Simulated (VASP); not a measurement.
# FrBr in VASP: settings compared, part 2 of 2

VASP 6.6.1.

### 4 Single point, r2SCAN (atoms moved at random and the cell strained at random)

The input, POSCAR:

```
FrBr
1.0
    4.4167609933      0.0075773877      0.0445573755
    0.0075773877      4.4400761100     -0.0163740832
    0.0445573755     -0.0163740832      4.4130481539
Fr Br
1 1
Direct
   -0.0004587941      0.0065351662     -0.0014337395
    0.5004587941      0.4934648338      0.5014337395
```

The input, INCAR.step1:

```
SYSTEM = FrBr
  ALGO = Normal
  EDIFF = 1E-4
  ENCUT = 520
  GGA = PE
  ISMEAR = 0
  LASPH = .True.
  LCHARG = .False.
  LREAL = .False.
  LWAVE = .True.
  NBANDS = 15
  NELM = 80
  PREC = Accurate
  SIGMA = 0.05
```

The input, INCAR.step2:

```
SYSTEM = FrBr
  ALGO = Normal
  EDIFF = 1E-6
  ENCUT = 520
  ISIF = 2
  ISMEAR = 0
  ISTART = 1
  LASPH = .True.
  LCHARG = .False.
  LMIXTAU = .True.
  LREAL = .False.
  LWAVE = .False.
  METAGGA = R2SCAN
  NBANDS = 15
  NELM = 80
  PREC = Accurate
  SIGMA = 0.05
```

The input, KPOINTS:

```
k-points
0
Gamma
  6 6 6
  0 0 0
```

Potentials or basis: VASP PAW PBE potentials, release 64 (Fr_sv, Br).

Command:

```sh
$ cat potpaw_PBE.64/Fr_sv/POTCAR potpaw_PBE.64/Br/POTCAR > POTCAR
$ cp INCAR.step1 INCAR
$ mpirun -np 1 vasp_std > vasp.out
$ cp INCAR.step2 INCAR
$ mpirun -np 1 vasp_std > vasp.out
```

OUTCAR:

```text
SYSTEM = FrBr
   EDIFF = 1E-6
   ENCUT = 520
   ISIF = 2
   ISMEAR = 0
   ISTART = 1
   LASPH = .True.
   LREAL = .False.
   METAGGA = R2SCAN
   NELM = 80
   PREC = Accurate

 ion  position               nearest neighbor table
   1  1.000  0.007  0.999-
   2  0.500  0.493  0.501-

  LATTYP: Found a triclinic cell.
 ALAT       =     6.2523321756
 B/A-ratio  =     0.7101530506
 C/A-ratio  =     1.5921073855
 COS(alpha) =     0.0002683335
 COS(beta)  =     0.6334512018
 COS(gamma) =     0.7077618558

  Lattice vectors:

 A1 = (  -4.4091836056,   4.4324987223,  -0.0609314587)
 A2 = (   0.0075773877,   4.4400761100,  -0.0163740832)
 A3 = (  -8.8780793621,   0.0012193078,  -4.5021629049)

Analysis of symmetry for initial positions (statically):
=====================================================================
 Subroutine PRICEL returns:
 Original cell was already a primitive cell.

 Routine SETGRP: Setting up the symmetry group for a
 triclinic supercell.

 Subroutine GETGRP returns: Found  1 space group operations
 (whereof  1 operations were pure point group operations)
 out of a pool of  2 trial point group operations.

The static configuration has the point symmetry C_1 .

Analysis of symmetry for dynamics (positions and initial velocities):
=====================================================================
 Subroutine PRICEL returns:
 Original cell was already a primitive cell.

 Routine SETGRP: Setting up the symmetry group for a
 triclinic supercell.

 Subroutine GETGRP returns: Found  1 space group operations
 (whereof  1 operations were pure point group operations)
 out of a pool of  2 trial point group operations.

The dynamic configuration has the point symmetry C_1 .

 Subroutine INISYM returns: Found  1 space group operations
 (whereof  1 operations are pure point group operations),
 and found     1 'primitive' translations

----------------------------------------------------------------------------------------

                                     Primitive cell

  volume of cell :      86.5329

  direct lattice vectors                    reciprocal lattice vectors
     4.416760993  0.007577388  0.044557376     0.226434015 -0.000394867 -0.002287709
     0.007577388  4.440076110 -0.016374083    -0.000394867  0.225225135  0.000839658
     0.044557376 -0.016374083  4.413048154    -0.002287709  0.000839658  0.226626959

  length of vectors
     4.416992240  4.440112768  4.413303466     0.226445916  0.225227046  0.226640061

  position of ions in fractional coordinates (direct lattice)
     0.999541206  0.006535166  0.998566260
     0.500458794  0.493464834  0.501433740

  ion indices of the primitive-cell ions
   primitive index   ion index
                 1           1
                 2           2

----------------------------------------------------------------------------------------

 KPOINTS: k-points

Automatic generation of k-mesh.
 Grid dimensions read from file:
 generate k-points for:    6    6    6

 Generating k-lattice:

[... 40 lines left out ...]
  0.333333 -0.000000  0.166667      2.000000
  0.500000  0.000000  0.166667      2.000000
 [... further k-points ...]
   k-points           NKPTS =    112   k-points in BZ     NKDIM =    112   number of bands    NBANDS=     15
   number of dos      NEDOS =    301   number of ions     NIONS =      2
   total plane-waves  NPLWV =  46656
   dimension x,y,z NGX =    36 NGY =   36 NGZ =   36
   dimension x,y,z NGXF=    72 NGYF=   72 NGZF=   72
   ions per type =               1   1
   NGX,Y,Z   is equivalent  to a cutoff of  13.55, 13.48, 13.56 a.u.
   NGXF,Y,Z  is equivalent  to a cutoff of  27.10, 26.96, 27.12 a.u.
 SYSTEM =  FrBr
   PREC   = accura    normal or accurate (medium, high low for compatibility)
   ISTART =      1    job   : 0-new  1-cont  2-samecut
   ICHARG =      0    charge: 1-file 2-atom 10-const
   ISPIN  =      1    spin polarized calculation?
   LNONCOLLINEAR =      F non collinear calculations
   LSORBIT =      F    spin-orbit coupling
   LASPH  =      T    aspherical Exc in radial PAW
   ENCUT  =  520.0 eV  38.22 Ry    6.18 a.u.   8.21  8.26  8.21*2*pi/ulx,y,z
   NELM   =     80;   NELMIN=  2; NELMDL=  0     # of ELM steps
   EDIFF  = 0.1E-05   stopping-criterion for ELM
   LREAL  =      F    real-space projection
   EDIFFG = 0.1E-04   stopping-criterion for IOM
   NSW    =      0    number of steps for IOM
   IBRION =     -1    ionic relax: 0-MD 1-quasi-New 2-CG
   NFREE  =      0    steps in history (QN), initial steepest desc. (CG)
   ISIF   =      2    stress and relaxation
   ISYM   =      2    0-nonsym 1-usesym 2-fastsym
   POTIM  = 0.5000    time-step for ionic-motion
   TEBEG  =    0.0;   TEEND  =   0.0 temperature during run
   PSTRESS=    0.0 pullay stress
   NELECT =      16.0000    total number of electrons
   NUPDOWN=      -1.0000    fix difference up-down
   EMIN   =  10.00;   EMAX   =-10.00  energy-range for DOS
   EFERMI =   0.00;   METHOD = LEGACY
   ISMEAR =     0;   SIGMA  =   0.05  broadening in eV -4-tet -1-fermi 0-gaus
   EFERMI_NEDOS =   21; number of points for ismear=-14 and -15
   IALGO  =     38    algorithm
   IMIX   =      4    mixing-type and parameters
     AMIX     =   0.40;   BMIX     =  1.00
     AMIX_MAG =   1.60;   BMIX_MAG =  1.00
  volume/ion in A,a.u.               =      43.27       291.98
  Fermi-wavevector in a.u.,A,eV,Ry     =   0.932655  1.762462 11.834963  0.869845
  Thomas-Fermi vector in A             =   2.059275
   LORBIT       =      0    0 simple, 1 ext, 2 COOP (PROOUT), +10 PAW based schemes
   METAGGA = R2SCAN    functional components
   LHFCALC =     F    Hartree Fock is set to
   AEXX    =    0.0000 exact exchange contribution
   IVDW    =     0    specifies the selected vdW correction
   LEPSILON=     F    determine dielectric tensor
   LRPA    =     F    only Hartree local field effects (RPA)
 non-spin polarized calculation
 Gauss-broadening in eV      SIGMA  =   0.05
  energy-cutoff  :      520.00
  volume of cell :       86.53
 maximum number of plane-waves:      2343
 NGX is ok and might be reduce to    36
   NGX = 17   NGY = 17   NGZ = 17

 number of electron      16.0000001 magnetization

 Free energy of the ion-electron system (eV)
  ---------------------------------------------------
  ext. energy  EPLUGINS =         0.00000000
  ---------------------------------------------------
  free energy    TOTEN  =       -79.57910674 eV

  energy without entropy =      -79.57910674  energy(sigma->0) =      -79.57910674

 E-fermi :  -0.3999     XC(G=0):  -8.3299

 val. band max:       -0.6300093786   @ k =   0.0000   0.0000   0.0000
 cond. band min:       3.8963607268   @ k =   0.0000   0.0000   0.0000
 fundamental gap:      4.5263701054
 Fermi energy:        -0.3998924556

 k-point     1 :       0.0000    0.0000    0.0000
  band No.  band energies     occupation
      1     -22.9275      2.00000
      2     -13.3886      2.00000
      3      -6.1315      2.00000
      4      -6.1232      2.00000
      5      -6.1067      2.00000
      6      -0.6589      2.00000
      7      -0.6474      2.00000
      8      -0.6300      2.00000
      9       3.8964      0.00000
     10       4.8988      0.00000
     11       4.9113      0.00000
     12       9.5358      0.00000
     13       9.6400      0.00000
     14       9.6676      0.00000
[... 401 lines left out ...]
      2     -13.3638      2.00000
      3      -6.6493      2.00000
      4      -6.2186      2.00000
      5      -5.9762      2.00000
      6      -1.6498      2.00000
      7      -0.9281      2.00000
      8      -0.8403      2.00000
      9       5.9818      0.00000
     10       6.8533      0.00000
     11       7.0032      0.00000
     12       8.4452      0.00000
     13       8.5759      0.00000
     14       8.8650      0.00000
     15      10.0660      0.00000

 [... further k-points ...]

------------------------ aborting loop because EDIFF is reached ----------------------------------------

  FORCE on cell =-STRESS in cart. coord.  units (eV):
  Direction    XX          YY          ZZ          XY          YZ          ZX
  --------------------------------------------------------------------------------------
  -------------------------------------------------------------------------------------
  Total       -0.0557635     -0.1159841     -0.0464468     -0.0190752      0.0292057     -0.0828126
  in kB       -1.0324732     -2.1474725     -0.8599740     -0.3531812      0.5407501     -1.5332945
  external PRESSURE =      -1.3466399 kB  Pullay stress =       0.0000000 kB

 VOLUME and BASIS-vectors are now :
 -----------------------------------------------------------------------------
  energy-cutoff  :      520.00
  volume of cell :       86.53
      direct lattice vectors                 reciprocal lattice vectors
     4.416760993  0.007577388  0.044557376     0.226434015 -0.000394867 -0.002287709
     0.007577388  4.440076110 -0.016374083    -0.000394867  0.225225135  0.000839658
     0.044557376 -0.016374083  4.413048154    -0.002287709  0.000839658  0.226626959

 POSITION                                       TOTAL-FORCE (eV/Angst)
 -----------------------------------------------------------------------------------
      4.45928      0.02024      4.45115         0.003380     -0.046250      0.008182
      2.23649      2.18660      2.22707        -0.003380      0.046250     -0.008182
 -----------------------------------------------------------------------------------
    total drift:                                0.000070     -0.000304      0.000193

  FREE ENERGIE OF THE ION-ELECTRON SYSTEM (eV)
  ---------------------------------------------------
  free  energy   TOTEN  =       -79.5791067404 eV

  energy  without entropy=      -79.5791067404  energy(sigma->0) =      -79.57910674
```

Wall time 3.9 min (1 thread of Intel Xeon Platinum 8488C (Sapphire Rapids), shared host); peak memory 0.35 GiB.

Results:

| Property | Result |
| --- | --- |
| Free energy | -79.5791 eV |
| Pressure | -0.1 GPa |
| Largest force | 0.047 eV/Å |
| Band gap on the k mesh | 4.53 eV |

Forces on the atoms (eV/Å):
```
Fr   0.003 -0.046  0.008
Br  -0.003  0.046 -0.008
```

Caveat: the cell differs from its parent crystal (atoms moved at random and the cell strained at random); the PAW data sets were made with another functional, which shifts forces and pressure a little; spin-orbit coupling is left out, which moves the levels of the heavy elements.

### 5 Single point, PBE (46.18 Å³/atom)

This run uses another cell than the first one, of 46.18 Å³/atom.

The input, INCAR:

```
PREC     = Accurate       # precision mode
ENCUT    = 520            # plane-wave cutoff, eV
EDIFF    = 1E-6           # SCF threshold, eV
ISMEAR   = 0              # smearing method
SIGMA    = 0.05           # smearing width, eV
LREAL    = F              # projectors in reciprocal space
LASPH    = T              # aspherical terms in the spheres
NELM     = 80             # most SCF steps
ALGO     = Normal         # electronic algorithm
ISIF     = 2              # what is computed and relaxed
LWAVE    = F              # write WAVECAR
LCHARG   = T              # write CHGCAR
GGA      = PE             # functional
LELF     = T              # ELF
LVHAR    = T            
NBANDS   = 15             # bands
```

The input, KPOINTS:

```
Automatic mesh
0
Gamma
  4 4 4
```

The input, POSCAR:

```
FrBr
1.0
    4.5202715530      0.0000000000      0.0000000000
    0.0000000000      4.5202715530      0.0000000000
    0.0000000000      0.0000000000      4.5202715530
Fr Br
1 1
Direct
    0.0000000000      0.0000000000      0.0000000000
    0.5000000000      0.5000000000      0.5000000000
```

Command:

```sh
$ cat potpaw_PBE.64/Fr_sv/POTCAR potpaw_PBE.64/Br/POTCAR > POTCAR
$ mpirun -np 1 vasp_std > vasp.out
```

It took 12 s on 1 thread of Intel Xeon Platinum 8488C (Sapphire Rapids), shared host; peak memory 0.21 GiB.

The run converged. Its results:

- Free energy: -5.7706 eV
- Pressure: -0.4 GPa
- Band gap on the k mesh: 3.64 eV

Levels at points of the mesh, in eV from the valence-band top:
```csv
k point,band 6,band 7,band 8,band 9,band 10,band 11
"(0.00, 0.00, 0.00)",0.00,0.00,0.00,3.64,5.09,5.09
"(0.50, 0.00, 0.00)",-1.11,-0.17,-0.17,6.04,6.43,7.43
"(0.50, 0.50, 0.00)",-0.41,-0.41,-0.03,5.01,5.46,7.36
"(0.50, 0.50, 0.50)",-0.90,-0.90,-0.90,7.98,7.98,7.98
```

Caveat: spin-orbit coupling is left out, which moves the levels of the heavy elements.

### 6 Summary

```csv
level,cell,k mesh,gap on the mesh (eV),pressure (GPa)
PBE,"a = 4.690 Å, 2 atoms, atomic positions A",4 × 4 × 4,3.37,-1.2
r2SCAN,"a = 4.408 Å, 2 atoms, atomic positions A",6 × 6 × 6,4.58,0.0
r2SCAN,"a = 4.417, b = 4.440, c = 4.413 Å, angles 90.4, 88.8, 89.8°, 2 atoms, atomic positions B",6 × 6 × 6,4.53,-0.1
PBE,"a = 4.520 Å, 2 atoms, atomic positions A",4 × 4 × 4,3.64,-0.4
```

Alike in all rows: task single point; potentials or basis VASP PAW PBE potentials, release 64 (Fr_sv, Br); no spin polarisation; cutoff (eV) 520; smearing gaussian 0.05 eV.

Caveats: spin-orbit coupling is left out, which moves the levels of the heavy elements; the PAW data sets were made with another functional, which shifts forces and pressure a little (at least some runs).

Absolute energies hang on the potentials; compare differences alone.
